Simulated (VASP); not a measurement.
# Ag7Sn5 in VASP: a series of runs

The runs below take Ag7Sn5 through single point, with PBE.

All numbers are computed with VASP 6.6.1; they aren't measurements. Logs are shortened: lines on timing, memory, paths and dates and some standing lists are left out, and cuts for length are marked.

### 1 The cell of the first run

The cell holds a disordered packing, 24 atoms: a = 8.331 Å, b = 8.221 Å, c = 8.300 Å, α = 93.31°, β = 87.31°, γ = 91.29°.

### 2 Single point, PBE

INCAR reads:

```
SYSTEM = Ag7Sn5
  PREC = Accurate
  ENCUT = 400
  EDIFF = 1E-6
  ISMEAR = -1
  SIGMA = 0.0836
  LREAL = Auto
  LASPH = .TRUE.
  NELM = 120
  ALGO = Normal
  ISIF = 2
  LWAVE = .FALSE.
  LCHARG = .FALSE.
  GGA = PE
  NBANDS = 165
  ISYM = -1
  GGA_COMPAT = .FALSE.
```

KPOINTS reads:

```
explicit points
1
Reciprocal
  0.25000000   0.25000000   0.25000000 1
```

POSCAR reads:

```
Ag7Sn5
1.0
    8.3282380000     -0.0906800000      0.1941310000
   -0.0906800000      8.2169270000     -0.2378250000
    0.1941310000     -0.2378250000      8.2945030000
Ag Sn
14 10
Direct
    0.9526168663      0.7180052807      0.9917825265
    0.7121851922      0.7644549876      0.2050367917
    0.7415949125      0.8918405804      0.5305292462
    0.2595068512      0.9690250225      0.0575918836
    0.3876095448      0.9479649382      0.5393724896
    0.1881039895      0.5502358672      0.7439028028
    0.4342557039      0.2271627041      0.2035700603
    0.1018372606      0.8662995894      0.3137680378
    0.8590847414      0.5000626582      0.7262337987
    0.7343996831      0.0506252878      0.0273853918
    0.6092598012      0.6044386893      0.4381158723
    0.7629861653      0.4252624588      0.1290696714
    0.1368422134      0.2805867788      0.8980898837
    0.0487076453      0.8721871653      0.7055291015
    0.4884894867      0.4122029583      0.9510580943
    0.8579983060      0.1497669935      0.7429713711
    0.1161067396      0.4900629401      0.1494369586
    0.3920195138      0.3459272630      0.5778565649
    0.4950206970      0.0631013600      0.8346212206
    0.1451668185      0.1897707541      0.3906053021
    0.9368736133      0.5795586139      0.4363339571
    0.3794535116      0.7153232813      0.2080830002
    0.7731454832      0.2476510461      0.4123525067
    0.4897444319      0.7402645184      0.8630357760
```

Potentials or basis: VASP PAW PBE potentials, release 64 (Ag, Sn_d).

The run is started by

```console
$ cat potpaw_PBE.64/Ag/POTCAR potpaw_PBE.64/Sn_d/POTCAR > POTCAR
$ mpirun -np 1 vasp_std > vasp.out
```

OUTCAR:

```text
SYSTEM = Ag7Sn5
   PREC = Accurate
   ENCUT = 400
   EDIFF = 1E-6
   ISMEAR = -1
   LREAL = Auto
   LASPH = .TRUE.
   NELM = 120
   ISIF = 2
   GGA = PE
   ISYM = -1

 ion  position               nearest neighbor table
   1  0.953  0.718  0.992-   2 2.63  17 2.76  14 2.83   9 2.88   6 3.07  12 3.09   8 3.17   4 3.29
                            10 3.31
   2  0.712  0.764  0.205-  11 2.51   1 2.63  22 2.79  10 2.85  12 2.86   3 2.86  21 3.21  24 3.46
                             8 3.48
   3  0.742  0.892  0.531-  11 2.67   2 2.86  16 2.86   5 2.99  14 3.01  21 3.11  23 3.14   8 3.43
                            19 3.44  24 3.65
   4  0.260  0.969  0.058-   8 2.62  22 2.72  19 2.76   7 2.80  24 3.06  13 3.16   1 3.29  20 3.33
                            14 3.52
   5  0.388  0.948  0.539-  19 2.76   3 2.99   8 3.13  14 3.15  20 3.20  22 3.26  18 3.27  24 3.42
                            11 3.45
   6  0.188  0.550  0.744-  13 2.64  18 2.69   9 2.77  14 2.95   1 3.07  24 3.10  15 3.36  21 3.40
                            17 3.45
   7  0.434  0.227  0.204-  15 2.68   4 2.80  20 2.82  10 3.17  18 3.21  12 3.21  19 3.30  23 3.38
                            17 3.52
   8  0.102  0.866  0.314-   4 2.62  20 2.72  22 2.73  21 2.91   5 3.13   1 3.17  14 3.26  17 3.31
                             3 3.43   2 3.48
   9  0.859  0.500  0.726-  21 2.58   6 2.77   1 2.88  16 2.89  23 3.33  13 3.38  11 3.40  14 3.42
                            12 3.49  15 3.61
  10  0.734  0.051  0.027-  19 2.62  16 2.69   2 2.85  12 3.15   7 3.17   1 3.31  24 3.49  23 3.52

  11  0.609  0.604  0.438-   2 2.51   3 2.67  21 2.74  22 2.96  18 3.01  12 3.12  23 3.25   9 3.40
                             5 3.45
  12  0.763  0.425  0.129-  15 2.78  23 2.84   2 2.86  17 2.99   1 3.09  11 3.12  10 3.15  21 3.18
                             7 3.21   9 3.49
  13  0.137  0.281  0.898-  17 2.63   6 2.64  16 2.87  15 3.14   4 3.16   9 3.38  18 3.38  19 3.52

  14  0.049  0.872  0.706-  16 2.80   1 2.83   6 2.95   3 3.01   5 3.15   8 3.26  21 3.33   9 3.42
                             4 3.52
  15  0.488  0.412  0.951-   7 2.68  12 2.78  24 2.83  19 2.98  13 3.14  18 3.25  22 3.30   6 3.36
                            17 3.50   9 3.61
  16  0.858  0.150  0.743-  10 2.69  14 2.80   3 2.86  13 2.87   9 2.89  23 3.02  19 3.16  20 3.72

  17  0.116  0.490  0.149-  13 2.63   1 2.76  21 2.82  22 2.88  12 2.99  20 3.29   8 3.31   6 3.45
                            15 3.50   7 3.52
  18  0.392  0.346  0.578-   6 2.69  20 2.87  11 3.01   7 3.21  15 3.25   5 3.27  13 3.38  19 3.39
                            23 3.49
  19  0.495  0.063  0.835-  10 2.62  24 2.68   5 2.76   4 2.76  15 2.98  16 3.16   7 3.30  18 3.39
                             3 3.44  13 3.52
  20  0.145  0.190  0.391-   8 2.72   7 2.82  18 2.87  23 3.14   5 3.20  17 3.29   4 3.33  21 3.67
                            16 3.72
  21  0.937  0.580  0.436-   9 2.58  11 2.74  17 2.82   8 2.91  23 3.02   3 3.11  12 3.18   2 3.21
                            14 3.33   6 3.40  20 3.67
  22  0.379  0.715  0.208-   4 2.72   8 2.73   2 2.79  17 2.88  11 2.96  24 2.98   5 3.26  15 3.30

  23  0.773  0.248  0.412-  12 2.84  21 3.02  16 3.02   3 3.14  20 3.14  11 3.25   9 3.33   7 3.38
                            18 3.49  10 3.52
  24  0.490  0.740  0.863-  19 2.68  15 2.83  22 2.98   4 3.06   6 3.10   5 3.42   2 3.46  10 3.49
                             3 3.65

IMPORTANT INFORMATION: All symmetrisations will be switched off!
NOSYMM: (Re-)initialisation of all symmetry stuff for point group C_1.

----------------------------------------------------------------------------------------

                                     Primitive cell

  volume of cell :     566.7732

  direct lattice vectors                    reciprocal lattice vectors
     8.328238000 -0.090680000  0.194131000     0.120151698  0.001245606 -0.002776409
    -0.090680000  8.216927000 -0.237825000     0.001245606  0.121813991  0.003463571
     0.194131000 -0.237825000  8.294503000    -0.002776409  0.003463571  0.120726065

  length of vectors
     8.330993812  8.220868136  8.300182383     0.120190227  0.121869588  0.120807647

  position of ions in fractional coordinates (direct lattice)
     0.952616866  0.718005281  0.991782527
     0.712185192  0.764454988  0.205036792
     0.741594912  0.891840580  0.530529246
     0.259506851  0.969025022  0.057591884
     0.387609545  0.947964938  0.539372490
     0.188103990  0.550235867  0.743902803
[... 16 lines left out ...]
     0.773145483  0.247651046  0.412352507
     0.489744432  0.740264518  0.863035776

  ion indices of the primitive-cell ions
   primitive index   ion index
                 1           1
                 2           2
                 3           3
                 4           4
                 5           5
                 6           6
[... 16 lines left out ...]
                23          23
                24          24

----------------------------------------------------------------------------------------

 KPOINTS: explicit points

Read explicit list of k-points.

 Found      1 k-points:

 Following reciprocal coordinates:
            Coordinates               Weight
  0.250000  0.250000  0.250000      1.000000
   k-points           NKPTS =      1   k-points in BZ     NKDIM =      1   number of bands    NBANDS=    165
   number of dos      NEDOS =    301   number of ions     NIONS =     24
   total plane-waves  NPLWV = 157464
   dimension x,y,z NGX =    54 NGY =   54 NGZ =   54
   dimension x,y,z NGXF=   108 NGYF=  108 NGZF=  108
   ions per type =              14  10
   NGX,Y,Z   is equivalent  to a cutoff of  10.78, 10.92, 10.82 a.u.
   NGXF,Y,Z  is equivalent  to a cutoff of  21.55, 21.84, 21.63 a.u.
 SYSTEM =  Ag7Sn5
   PREC   = accura    normal or accurate (medium, high low for compatibility)
   ISTART =      0    job   : 0-new  1-cont  2-samecut
   ICHARG =      2    charge: 1-file 2-atom 10-const
   ISPIN  =      1    spin polarized calculation?
   LNONCOLLINEAR =      F non collinear calculations
   LSORBIT =      F    spin-orbit coupling
   LASPH  =      T    aspherical Exc in radial PAW
   ENCUT  =  400.0 eV  29.40 Ry    5.42 a.u.  13.59 13.41 13.54*2*pi/ulx,y,z
   NELM   =    120;   NELMIN=  2; NELMDL= -5     # of ELM steps
   EDIFF  = 0.1E-05   stopping-criterion for ELM
   LREAL  =      T    real-space projection
   EDIFFG = 0.1E-04   stopping-criterion for IOM
   NSW    =      0    number of steps for IOM
   IBRION =     -1    ionic relax: 0-MD 1-quasi-New 2-CG
   NFREE  =      0    steps in history (QN), initial steepest desc. (CG)
   ISIF   =      2    stress and relaxation
   ISYM   =     -1    0-nonsym 1-usesym 2-fastsym
   POTIM  = 0.5000    time-step for ionic-motion
   TEBEG  =    0.0;   TEEND  =   0.0 temperature during run
   PSTRESS=    0.0 pullay stress
   NELECT =     294.0000    total number of electrons
   NUPDOWN=      -1.0000    fix difference up-down
   EMIN   =  10.00;   EMAX   =-10.00  energy-range for DOS
   EFERMI =   0.00;   METHOD = LEGACY
   ISMEAR =    -1;   SIGMA  =   0.08  broadening in eV -4-tet -1-fermi 0-gaus
   EFERMI_NEDOS =   21; number of points for ismear=-14 and -15
   IALGO  =     38    algorithm
   IMIX   =      4    mixing-type and parameters
     AMIX     =   0.40;   BMIX     =  1.00
     AMIX_MAG =   1.60;   BMIX_MAG =  1.00
  volume/ion in A,a.u.               =      23.62       159.37
  Fermi-wavevector in a.u.,A,eV,Ry     =   1.315389  2.485725 23.541452  1.730248
  Thomas-Fermi vector in A             =   2.445575
   LORBIT       =      0    0 simple, 1 ext, 2 COOP (PROOUT), +10 PAW based schemes
   GGA     = PE    functional components
   LHFCALC =     F    Hartree Fock is set to
   AEXX    =    0.0000 exact exchange contribution
   IVDW    =     0    specifies the selected vdW correction
   LEPSILON=     F    determine dielectric tensor
   LRPA    =     F    only Hartree local field effects (RPA)
 non-spin polarized calculation
  energy-cutoff  :      400.00
  volume of cell :      566.77
 maximum number of plane-waves:     10304
 NGX is ok and might be reduce to    54
   NGX = 27   NGY = 27   NGZ = 27

 number of electron     293.9999966 magnetization

 Free energy of the ion-electron system (eV)
  ---------------------------------------------------
  ext. energy  EPLUGINS =         0.00000000
  ---------------------------------------------------
  free energy    TOTEN  =       -70.20348989 eV

  energy without entropy =      -69.98813954  energy(sigma->0) =      -70.09581472

 E-fermi :   7.0572     XC(G=0): -10.5548

 val. band max:        6.9603182327   @ k =   0.2500   0.2500   0.2500
 cond. band min:       7.1597747941   @ k =   0.2500   0.2500   0.2500
 fundamental gap:      0.1994565615
 Fermi energy:         7.0572096617

 k-point     1 :       0.2500    0.2500    0.2500
  band No.  band energies     occupation
      1     -14.7788      2.00000
      2     -14.7060      2.00000
      3     -14.6194      2.00000
      4     -14.6068      2.00000
      5     -14.6042      2.00000
      6     -14.5760      2.00000
[... 151 lines left out ...]
    158       9.3629      0.00000
    159       9.5593      0.00000
 [bands above 159 left out]

------------------------ aborting loop because EDIFF is reached ----------------------------------------

  FORCE on cell =-STRESS in cart. coord.  units (eV):
  Direction    XX          YY          ZZ          XY          YZ          ZX
  --------------------------------------------------------------------------------------
  -------------------------------------------------------------------------------------
  Total        9.3465668     15.8660489     11.4132958      0.1936476     -7.8770386     -4.6444484
  in kB       26.4212509     44.8507851     32.2635636      0.5474108    -22.2671295    -13.1291136
  external PRESSURE =      34.5118666 kB  Pullay stress =       0.0000000 kB

 VOLUME and BASIS-vectors are now :
 -----------------------------------------------------------------------------
  energy-cutoff  :      400.00
  volume of cell :      566.77
      direct lattice vectors                 reciprocal lattice vectors
     8.328238000 -0.090680000  0.194131000     0.120151698  0.001245606 -0.002776409
    -0.090680000  8.216927000 -0.237825000     0.001245606  0.121813991  0.003463571
     0.194131000 -0.237825000  8.294503000    -0.002776409  0.003463571  0.120726065

 POSITION                                       TOTAL-FORCE (eV/Angst)
 -----------------------------------------------------------------------------------
      8.06105      5.57754      8.24052         0.222773      0.511978     -0.740786
      5.90173      6.16813      1.65713         0.384307      1.179565     -0.770993
      6.19830      7.13477      4.33234         0.201391      0.505563      0.224148
      2.08454      7.92518      0.29762        -0.534705      0.671533     -0.771704
      3.24685      7.62593      4.32362        -0.278140     -0.266501     -0.523268
      1.66109      4.32727      6.07596         0.012631      1.225182     -0.048254
[... 16 lines left out ...]
      6.49653      1.86675      3.51145        -0.243817     -0.319554      0.078740
      4.17912      5.83304      7.07747         0.581519     -1.032452     -0.664771
 -----------------------------------------------------------------------------------
    total drift:                               -0.001498      0.002448      0.003000

  FREE ENERGIE OF THE ION-ELECTRON SYSTEM (eV)
  ---------------------------------------------------
  free  energy   TOTEN  =       -70.2034898903 eV

  energy  without entropy=      -69.9881395416  energy(sigma->0) =      -70.09581472
```

It took 69 s on 1 thread of Intel Xeon 6975P-C (Granite Rapids), shared host; peak memory 0.39 GiB.

What came out:

- Free energy: -70.2035 eV
- Pressure: 3.5 GPa
- Largest force: 2.430 eV/Å

Forces on the atoms (eV/Å):
```
Ag   0.223  0.512 -0.741
Ag   0.384  1.180 -0.771
Ag   0.201  0.506  0.224
Ag  -0.535  0.672 -0.772
Ag  -0.278 -0.267 -0.523
Ag   0.013  1.225 -0.048
Ag   0.509 -0.149  0.473
Ag  -1.073 -0.398  1.082
Ag  -0.800 -0.377  1.113
Ag   0.694 -0.324  1.241
Ag  -1.572 -1.458  1.144
Ag   0.084 -0.160 -0.141
Ag  -0.011 -1.253 -0.173
Ag   0.252 -0.051 -0.086
Sn   0.203 -0.045 -0.908
Sn   0.213  0.320 -0.477
Sn   0.372 -0.560  0.267
Sn   0.697  0.035  0.116
Sn  -0.497  1.487 -0.751
Sn  -0.331  0.033 -0.056
Sn   0.459  0.589 -0.530
Sn   0.455 -0.164  0.904
Sn  -0.244 -0.320  0.079
Sn   0.582 -1.032 -0.665
```

Stress tensor (GPa, compression positive):
```
 2.64  0.05 -1.31
 0.05  4.49 -2.23
-1.31 -2.23  3.23
```

Levels at points of the mesh, in eV from the Fermi level:
```csv
k point,band 144,band 145,band 146,band 147,band 148,band 149,band 150,band 151
"(0.25, 0.25, 0.25)",-0.80,-0.55,-0.37,-0.10,0.10,0.31,0.63,0.70
```

Caveat: the atoms stand as in a frame of molecular dynamics; spin-orbit coupling is left out, which moves the levels of the heavy elements.

### 3 Single point, PBE

INCAR reads:

```
SYSTEM = Ag7Sn5
ALGO     = Normal         ! electronic algorithm
EDIFF    = 1E-6           ! SCF threshold, eV
ENCUT    = 400            ! plane-wave cutoff, eV
GGA      = PE             ! functional
GGA_COMPAT= .False.      
ISIF     = 2              ! what is computed and relaxed
ISMEAR   = -1             ! smearing method
ISYM     = -1           
LASPH    = .True.         ! aspherical terms in the spheres
LCHARG   = .False.        ! write CHGCAR
LREAL    = Auto         
LWAVE    = .False.        ! write WAVECAR
NBANDS   = 165            ! bands
NELM     = 120            ! most SCF steps
PREC     = Accurate       ! precision mode
SIGMA    = 0.0836         ! smearing width, eV
```

KPOINTS is that of step 2.

POSCAR reads:

```
Ag7Sn5
1.0
    8.3282380000     -0.0906800000      0.1941310000
   -0.0906800000      8.2169270000     -0.2378250000
    0.1941310000     -0.2378250000      8.2945030000
Ag Sn
14 10
Direct
    0.9534445109      0.7251058018      0.9829794686
    0.7208499591      0.7712886555      0.2029219112
    0.7485410253      0.9099371281      0.5200935824
    0.2407283229      0.9577461127      0.0517004020
    0.3565299318      0.9537786217      0.5431101645
    0.1859260406      0.5501210441      0.7369439168
    0.4351907792      0.2275555848      0.2198739799
    0.1015944170      0.8672037442      0.3289405170
    0.8385243601      0.5052721639      0.7375258988
    0.7324328608      0.0463719682      0.0398278824
    0.5999461354      0.6034888408      0.4600510230
    0.7722020308      0.4169203101      0.1396172526
    0.1311888743      0.2809517133      0.8835762087
    0.0588379284      0.8752267825      0.7295707222
    0.4938242280      0.4214205198      0.9255951495
    0.8724217728      0.1571569176      0.7416323477
    0.1261703994      0.4509614657      0.1514908518
    0.4014662984      0.3460630287      0.5880571007
    0.4822380598      0.0507212846      0.8456921931
    0.1433275670      0.2021178170      0.3742264420
    0.9531968275      0.5902816512      0.4194317225
    0.3880766442      0.7235646804      0.2227577786
    0.7758197902      0.2490577503      0.4222391007
    0.4984416363      0.7379509146      0.8545405557
```

Potentials or basis: VASP PAW PBE potentials, release 64 (Ag, Sn_d).

The run is started by

```console
$ cat potpaw_PBE.64/Ag/POTCAR potpaw_PBE.64/Sn_d/POTCAR > POTCAR
$ mpirun -np 1 vasp_std > vasp.out
```

Wall time 66 s (1 thread of Intel Xeon 6975P-C (Granite Rapids), shared host); peak memory 0.39 GiB.

It converged, with:

```yaml
Free_energy: -70.5808 eV
Pressure: 2.6 GPa
Largest_force: 2.870 eV/Å
```

Forces in eV/Å, atoms in the order of the input:
```
Ag   0.289 -0.299  0.208
Ag   0.029 -0.052  0.362
Ag   0.072  0.043  0.201
Ag  -0.563  0.543 -0.375
Ag  -0.040 -0.026 -0.239
Ag  -0.242  1.324 -0.133
Ag   0.883  0.109 -0.455
Ag  -0.742  0.195  0.708
Ag  -0.428  0.010 -0.010
Ag   0.566  0.297  0.301
Ag  -0.394 -0.427  0.312
Ag  -0.338  0.088 -0.401
Ag   0.299 -1.215 -0.328
Ag   0.311  0.326 -0.636
Sn   0.578 -1.311  0.573
Sn  -0.807 -0.291 -0.150
Sn   0.893  0.993 -0.252
Sn   0.200 -0.447 -0.651
Sn   0.186  2.770 -0.728
Sn  -0.185 -0.669  1.064
Sn  -0.735  0.114  0.833
Sn  -0.201 -0.697  0.414
Sn  -0.220 -0.160 -0.057
Sn   0.589 -1.219 -0.561
```

Stress tensor (GPa, compression positive):
```
 1.14 -0.53 -1.61
-0.53  4.96 -2.16
-1.61 -2.16  1.85
```

Levels at points of the mesh, in eV from the Fermi level:
```tsv
k point	band 143	band 144	band 145	band 146	band 147	band 148	band 149	band 150	band 151	band 152
(0.25, 0.25, 0.25)	-0.96	-0.78	-0.50	-0.42	-0.13	0.14	0.28	0.61	0.75	0.94
```

Caveat: the atoms stand as in a frame of molecular dynamics; spin-orbit coupling is left out, which moves the levels of the heavy elements.

[end of part 1 of 2]
